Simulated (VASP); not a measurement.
Input of a VASP 6.6.1 run:

Contents of INCAR:

```
SYSTEM = TiTe2
PREC = Accurate ; ENCUT = 400
EDIFF = 1E-6 ; ISMEAR = 0
SIGMA = 0.01 ; LREAL = .FALSE.
LASPH = .TRUE. ; NELM = 120
ALGO = Normal ; ISIF = 2
LWAVE = .FALSE. ; LCHARG = .FALSE.
LDIPOL = .TRUE. ; IDIPOL = 3
DIPOL = 0.5 0.5 0.500 ; GGA = PE
IVDW = 12 ; NBANDS = 19
GGA_COMPAT = .FALSE. ; NELMDL = -8
```

File KPOINTS:

```
regular mesh
0
G
  12 12 1
  0 0 0
```

File POSCAR:

```
TiTe2
1.0
    3.3920000000      0.0000000000      0.0000000000
   -1.6960000000      2.9375581697      0.0000000000
    0.0000000000      0.0000000000     32.0000000000
Ti Te
1 2
Direct
    0.0000000000      0.0000000000      0.5000000000
    0.3333333333      0.6666666667      0.5560000000
    0.3333333333      0.6666666667      0.4440000000
```

Potentials or basis: VASP PAW PBE potentials, release 64 (Ti_sv, Te).

Run with:

```console
$ cat potpaw_PBE.64/Ti_sv/POTCAR potpaw_PBE.64/Te/POTCAR > POTCAR
$ mpirun -np 1 vasp_std > vasp.out
```

(1) What does it give for the band gap on the k mesh?

(2) Estimate the dispersion energy per atom.

(3) Estimate the largest force.

## Answers

(1) zero (bands 12 and 13 overlap by 0.31 eV).

(2) -0.420 eV.

(3) 1.385 eV/Å.

Caveat: spin-orbit coupling is left out, which moves the levels of the heavy elements.

Cost: the PBE+D3(BJ) single point behind this (3 atoms in its input) took 3.8 min of wall time on one MPI rank of Intel Xeon 8481C. The host was shared, so the time is rough.
